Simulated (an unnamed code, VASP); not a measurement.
# GaN: VASP beside the unnamed code

File INCAR:

```
PREC = Accurate ; ENCUT = 520
EDIFF = 1E-7 ; ISMEAR = 0
SIGMA = 0.05 ; LREAL = False
LASPH = True ; NELM = 60
ALGO = Normal ; ISIF = 2
LWAVE = False ; LCHARG = True
GGA = PE ; LELF = True
LVHAR = True ; NBANDS = 66
```

File KPOINTS:

```
regular mesh
0
Gamma
  10 10 2
```

Contents of POSCAR:

```
GaN
1.0
    2.2535006075     -2.2535006075      0.0000000000
    2.2535006075      0.0000000000     -2.2535006075
   11.6429362387      7.6995355256      7.6995355256
Ga N
6 6
Direct
    0.6302298600      0.6302298600      0.0624666667
   -0.5225201400     -0.5225201400      0.8958000000
    0.1996798600      0.1996798600      0.2291333333
    0.3385798600      0.3385798600      0.5624666667
   -0.2308701400     -0.2308701400      0.3958000000
   -0.0919701400     -0.0919701400      0.7291333333
    0.4114923600      0.4114923600      0.4374666667
    0.8420423600      0.8420423600      0.2708000000
   -0.0190576400     -0.0190576400      0.6041333333
    0.1198423600      0.1198423600      0.9374666667
   -0.4496076400     -0.4496076400      0.7708000000
    0.2725923600      0.2725923600      0.1041333333
```

Input for the unnamed code:

```yaml
crystal:
  lattice:
    - [2.2535006075, -2.2535006075, 0.0]
    - [2.2535006075, 0.0, -2.2535006075]
    - [11.6429362387, 7.6995355256, 7.6995355256]
  atoms:
    - { symbol: Ga, position: [0.63022986, 0.63022986, 0.0624666667] }
    - { symbol: Ga, position: [-0.52252014, -0.52252014, 0.8958] }
    - { symbol: Ga, position: [0.19967986, 0.19967986, 0.2291333333] }
    - { symbol: Ga, position: [0.33857986, 0.33857986, 0.5624666667] }
    - { symbol: Ga, position: [-0.23087014, -0.23087014, 0.3958] }
    - { symbol: Ga, position: [-0.09197014, -0.09197014, 0.7291333333] }
    - { symbol: "N", position: [0.41149236, 0.41149236, 0.4374666667] }
    - { symbol: "N", position: [0.84204236, 0.84204236, 0.2708] }
    - { symbol: "N", position: [-0.01905764, -0.01905764, 0.6041333333] }
    - { symbol: "N", position: [0.11984236, 0.11984236, 0.9374666667] }
    - { symbol: "N", position: [-0.44960764, -0.44960764, 0.7708] }
    - { symbol: "N", position: [0.27259236, 0.27259236, 0.1041333333] }
basis:
  ecutwfc: 420
kpoints:
  mp_grid: { grid: [10, 10, 2] }
hamiltonian:
  xc: pbe
scf:
  occupations: { method: gaussian, width: 0.05 }
output:
  forces: true
  stress: true
  eigenvalues: true
```

Alike in both runs: task single point; functional PBE; k mesh 10 × 10 × 2; occupations gaussian, width 0.05 eV; no spin polarisation.

|  | VASP | unnamed code |
| --- | --- | --- |
| version | VASP 6.6.1 | unnamed code |
| potentials or method | VASP PAW PBE potentials, release 64 (Ga_d, N), cutoff 520 eV | scalar-relativistic, plane waves, PAW |
| valence electrons in the cell | 108 | 108 |

```csv
,VASP,unnamed code,unnamed code less VASP
gap on the k mesh at the Fermi level (eV),1.30,1.29,-0.011
least direct gap on the mesh (eV),1.30,1.29,-0.011
pressure (GPa),3.7,3.7,-0.06
"traceless stress, the component that is largest in VASP (GPa)",1.82,1.81,-0.002
rms of the force components (eV/Å),0.207,0.208,+0.0011
```

Atom by atom the forces differ by 0.002 eV/Å (rms over components).

Cost of the runs:

|  | VASP | unnamed code |
| --- | --- | --- |
| wall time | not given | 9.1 s |
| run on | 1 core | 2 threads |
| processor | Intel Xeon 8259CL | AMD EPYC 9R45 (Zen 5) |
| launch command | `mpirun -np 1 vasp_std > vasp.out` | `dft run input.yaml --threads 2 --pin off --max-ram 5120MiB --backend cpu --events-out ev --progress --plain --runs-dir out` |

Each run was timed once on a host shared with other jobs, which can slow it. A time includes anything else that the run computed. The unnamed code was a development build. These times show the scale of the cost.
